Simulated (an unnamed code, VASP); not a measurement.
**SrCdSiS4 in VASP and in the unnamed code**

```
CELL_PARAMETERS angstrom
10.47123 0.00000 0.00000
0.00000 5.14478 3.21241
0.00000 -5.14478 3.21241
ATOMIC_POSITIONS crystal
Sr 0.00000 0.99835 0.99835
Sr 0.50000 0.99835 0.99835
Cd 0.75000 0.27683 0.60327
Cd 0.25000 0.60327 0.27683
Si 0.75000 0.70845 0.27048
Si 0.25000 0.27048 0.70845
S 0.41493 0.46192 0.91677
S 0.58507 0.91677 0.46192
S 0.08507 0.46192 0.91677
S 0.91493 0.91677 0.46192
S 0.75000 0.71197 0.91471
S 0.25000 0.91471 0.71197
S 0.75000 0.33057 0.19403
S 0.25000 0.19403 0.33057
```

Alike in both runs: functional PBE; k mesh 4 × 4 × 4; occupations gaussian, width 0.02 eV; no spin polarisation.

The unnamed code relaxed the structure, and its values are those at the end. VASP's run is a single point on that final structure, the one shown.

```csv
,VASP,unnamed code
version,VASP 6.6.1,unnamed code
potentials or method,"VASP PAW PBE potentials, release 64 (Sr_sv, Cd, Si, S)","scalar-relativistic, plane waves, PAW"
plane-wave cutoff (eV),520,420
valence electrons in the cell,100,116
```

```tsv
	VASP	unnamed code	unnamed code less VASP
gap on the k mesh at the Fermi level (eV)	2.71	2.70	-0.011
least direct gap on the mesh (eV)	2.94	2.94	-0.004
pressure (GPa)	0.1	0.0	-0.05
rms of the force components (eV/Å)	0.019	0.002	-0.0171
```

VASP's potentials hold 100 valence electrons a cell and the unnamed code's 116, so a difference there can come from the potentials and not from the codes.

Cost of the runs:

- unnamed code: 40 s of wall time on 8 threads of an Intel Xeon Platinum 8488C (Sapphire Rapids), started by `dft run input.yaml --threads 8 --pin off --max-ram 22528MiB --backend cpu --events-out ev --progress --plain --runs-dir out`.

Each run was timed once on a host shared with other jobs, which can slow it. The unnamed code's time covers its whole relaxation, of 8 steps. The unnamed code was a development build.
